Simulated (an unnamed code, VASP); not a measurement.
# ZrH4 in VASP and in the unnamed code

INCAR

```
SYSTEM = ZrH4
ALGO = Normal
EDIFF = 1E-6
EDIFFG = -0.08
ENCUT = 600
GGA = PE
IBRION = 2
ISIF = 3
ISMEAR = 0
LASPH = .True.
LCHARG = .False.
LREAL = .False.
LWAVE = .False.
NELM = 80
NSW = 36
PREC = Accurate
SIGMA = 0.15
```

KPOINTS

```
k-points
0
Gamma
  4 4 4
  0 0 0
```

POSCAR

```
ZrH4
1.0
   -2.8534489300      2.8534489300      1.7413709300
    2.8534489300     -2.8534489300      1.7413709300
    2.8534489300      2.8534489300     -1.7413709300
Zr H
1 4
Direct
    0.9180871000      0.9180871000      0.0000000000
    0.1445794800      0.3609875200      0.5356665300
    0.8253209900      0.6089129500      0.4643334700
    0.3609875200      0.8253209900      0.2164080400
    0.6089129500      0.1445794800      0.7835919600
```

Input for the unnamed code:

```yaml
crystal:
  lattice:
    - [-2.85344893, 2.85344893, 1.74137093]
    - [2.85344893, -2.85344893, 1.74137093]
    - [2.85344893, 2.85344893, -1.74137093]
  atoms:
    - { symbol: Zr, position: [0.9180871, 0.9180871, 0.0] }
    - { symbol: H, position: [0.14457948, 0.36098752, 0.53566653] }
    - { symbol: H, position: [0.82532099, 0.60891295, 0.46433347] }
    - { symbol: H, position: [0.36098752, 0.82532099, 0.21640804] }
    - { symbol: H, position: [0.60891295, 0.14457948, 0.78359196] }
basis:
  ecutwfc: 420
kpoints:
  mp_grid: { grid: [4, 4, 4] }
hamiltonian:
  xc: pbe
scf:
  occupations: { method: gaussian, width: 0.15 }
  lower_state_search: "off"
output:
  forces: true
  stress: true
  eigenvalues: true
relax:
  adjacent_minimum: "off"
  f_tol: 0.08
  max_steps: 16
  cell: { stress_tol: 0.8 }
```

Alike in both runs: task relaxation of cell and atoms; functional PBE; k mesh 4 × 4 × 4; occupations gaussian, width 0.15 eV; no spin polarisation.

```csv
,VASP,unnamed code
version,VASP 6.6.1,unnamed code
potentials or method,"VASP PAW PBE potentials, release 64 (Zr_sv, H), cutoff 600 eV","scalar-relativistic, plane waves, PAW"
valence electrons in the cell,16,16
```

The unnamed code gave:

* gap on the k mesh at the Fermi level, each at its own relaxed structure (eV): none
* relaxed volume (Å³/atom): 6.87
* relaxed length of the cell vector where the two differ most in proportion (Å): 3.677

Q: What did VASP give for the same quantities?

A: gap on the k mesh at the Fermi level, each at its own relaxed structure (eV): none; relaxed volume (Å³/atom): 6.91; relaxed length of the cell vector where the two differ most in proportion (Å): 3.687.

A gap of «none» marks a metal or a gap that the smearing closes.

The k mesh is coarse, so the values compare programs but aren't converged. Noted on VASP's run: the volume moved by over 15 %.

How long it took:

- unnamed code: 4.3 s of wall time on 1 thread of an AMD EPYC 9R45 (Zen 5), started by `dft run input.yaml --threads 1 --pin off --max-ram 2560MiB --backend cpu --events-out ev --progress --plain --runs-dir out`.

Each time is that of a single run on a host shared with other jobs, which can slow it. The unnamed code's time covers its whole relaxation, of 11 steps. The unnamed code was a development build. These times show the scale of the cost.
